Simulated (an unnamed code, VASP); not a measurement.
**Two plane-wave programs on MnHg**

File POSCAR:

```
MnHg
1.0
    3.3300419138      0.0000000000      0.0000000000
    0.0000000000      3.3300419138      0.0000000000
    0.0000000000      0.0000000000      3.3300419138
Mn Hg
1 1
Direct
    0.5000000000      0.5000000000      0.5000000000
    0.0000000000      0.0000000000      0.0000000000
```

File INCAR.step1:

```
PREC = Accurate
ENCUT = 520
ISMEAR = 0
SIGMA = 0.1
LREAL = F
LASPH = T
NELM = 150
ISPIN = 2
MAGMOM = 4.64 0
LMAXMIX = 4
NBANDS = 24
GGA = PE
ALGO = Normal
EDIFF = 1E-4
LWAVE = T
LCHARG = F
```

INCAR.step2

```
PREC = Accurate
ENCUT = 520
EDIFF = 1E-6
ISMEAR = 0
SIGMA = 0.1
LREAL = F
LASPH = T
NELM = 150
ALGO = Normal
ISIF = 2
LWAVE = F
LCHARG = F
ISPIN = 2
MAGMOM = 4.64 0
LORBIT = 11
LMAXMIX = 4
METAGGA = R2SCAN
LMIXTAU = T
NBANDS = 24
ISTART = 1
```

Contents of KPOINTS:

```
regular mesh
0
Gamma
  12 12 12
```

Input for the unnamed code:

```yaml
crystal:
  lattice:
    - [3.3300419138, 0.0, 0.0]
    - [0.0, 3.3300419138, 0.0]
    - [0.0, 0.0, 3.3300419138]
  atoms:
    - { symbol: Mn, position: [0.5, 0.5, 0.5], spin: 4.64 }
    - { symbol: Hg, position: [0.0, 0.0, 0.0] }
basis:
  ecutwfc: 500
kpoints:
  mp_grid: { grid: [12, 12, 12] }
  band_path:
    path:
      - [[0.0, 0.0, 0.0], [0.0, 0.5, 0.0], [0.5, 0.5, 0.0], [0.0, 0.0, 0.0], [0.5, 0.5, 0.5], [0.0, 0.5, 0.0]]
      - [[0.5, 0.5, 0.5], [0.5, 0.5, 0.0]]
    npoints: 14
hamiltonian:
  xc: r2scan
scf:
  occupations: { method: gaussian, width: 0.1 }
  n_extra_bands: 6
output:
  forces: true
  stress: true
  eigenvalues: true
  populations: true
  dos: { projected: true, de: 0.02, nscf_kmesh: { grid: [18, 18, 18] } }
  bader: true
  write_density: true
  write_potential: true
  elf: true
  volumetric_format: npy
magnetization:
  spin_polarized: true
checkpoint:
  read: start.run
  write: ck
  compress: false
  write_wavefunctions: false
  write_every: 100000
```

Alike in both runs: task single point; functional r2SCAN; k mesh 12 × 12 × 12; occupations gaussian, width 0.1 eV; collinear spin.

|  | VASP | unnamed code |
| --- | --- | --- |
| version | VASP 6.6.1 | unnamed code |
| potentials or method | VASP PAW PBE potentials, release 64 (Mn_pv, Hg) | scalar-relativistic, plane waves, PAW |
| plane-wave cutoff (eV) | 520 | 500 |
| valence electrons in the cell | 25 | 35 |

```csv
,VASP,unnamed code,unnamed code less VASP
gap on the k mesh at the Fermi level (eV),none,none,-
pressure (GPa),0.5,0.0,-0.50
net moment per atom (μB),2.10,2.10,-0.001
size of the moment on the site where the two differ most (μB),4.15,4.22,+0.070
```

VASP's potentials were made for PBE, not for r2SCAN. Site moments also hang on the region over which each program counts them. A gap of «none» marks a metal or a gap that the smearing closes. The functional is the same, so the differences come from potentials, cutoffs and numerics. VASP's potentials hold 25 valence electrons a cell and the unnamed code's 35, so a difference there can come from the potentials and not from the codes. The unnamed code's warnings: stability check not made.

Neither program's run includes spin-orbit coupling.

Cost of the runs:

- unnamed code: 58 s of wall time on 1 thread of an Arm Neoverse V1, started by `dft run input.yaml --threads 1 --pin off --max-ram 2560MiB --backend cpu --events-out ev --progress --plain --runs-dir out`.

Each run was timed once on a host shared with other jobs, which can slow it. A run may also have computed things that aren't shown. The unnamed code was a development build.
